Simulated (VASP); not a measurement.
Here is a VASP 6.6.1 calculation.

File POSCAR:

```
SnTe
1.0
   -0.0908697655      3.1622471869      3.1622471869
    3.1622471869     -0.0908697655      3.1622471869
    3.1622471869      3.1622471869     -0.0908697655
Sn Te
1 1
Direct
    0.0000000000      0.0000000000      0.0000000000
    0.5000000000      0.5000000000      0.5000000000
```

File INCAR.step1:

```
SYSTEM = SnTe
PREC = Accurate
ENCUT = 520
ISMEAR = -1
SIGMA = 0.02
LREAL = .False.
LASPH = .True.
NELM = 150
LNONCOLLINEAR = .True.
MAGMOM = 0 0 0 0 0 0
LSORBIT = .True.
GGA_COMPAT = .False.
NBANDS = 32
GGA = PE
ALGO = Normal
EDIFF = 1E-4
LWAVE = .True.
LCHARG = .False.
```

The input INCAR.step2:

```
SYSTEM = SnTe
PREC = Accurate
ENCUT = 520
EDIFF = 1E-6
ISMEAR = -1
SIGMA = 0.02
LREAL = .False.
LASPH = .True.
NELM = 150
ALGO = Normal
ISIF = 2
LWAVE = .False.
LCHARG = .True.
LNONCOLLINEAR = .True.
MAGMOM = 0 0 0 0 0 0
LORBIT = 11
LSORBIT = .True.
GGA_COMPAT = .False.
LORBMOM = .True.
METAGGA = R2SCAN
LMIXTAU = .True.
LVHAR = .True.
NBANDS = 32
ISTART = 1
```

File KPOINTS:

```
regular mesh
0
Gamma
  8 8 8
  0 0 0
```

Potentials or basis: VASP PAW PBE potentials, release 64 (Sn_d, Te).

The run is started by

```sh
$ cat potpaw_PBE.64/Sn_d/POTCAR potpaw_PBE.64/Te/POTCAR > POTCAR
$ cp INCAR.step1 INCAR
$ mpirun -np 1 vasp_ncl > vasp.out
$ cp INCAR.step2 INCAR
$ mpirun -np 1 vasp_ncl > vasp.out
```

Q: Estimate the pressure.

A: -0.9 GPa.

Q: What does it give for the net moment?

A: 0.00 μB per cell.

Moments on the atoms (μB; x, y, z):
```
Sn  0.00 0.00 0.00
Te  0.00 0.00 0.00
```

Caveat: the cell differs from its parent crystal (epitaxial 111 strain +2.0%); the PAW data sets were made with another functional, which shifts forces and pressure a little.

The r2SCAN single point with spin-orbit coupling behind this (2 atoms in its input) took 13 min of wall time on one MPI rank of Intel Xeon 6975P-C (Granite Rapids). The host was shared, so the time is rough.
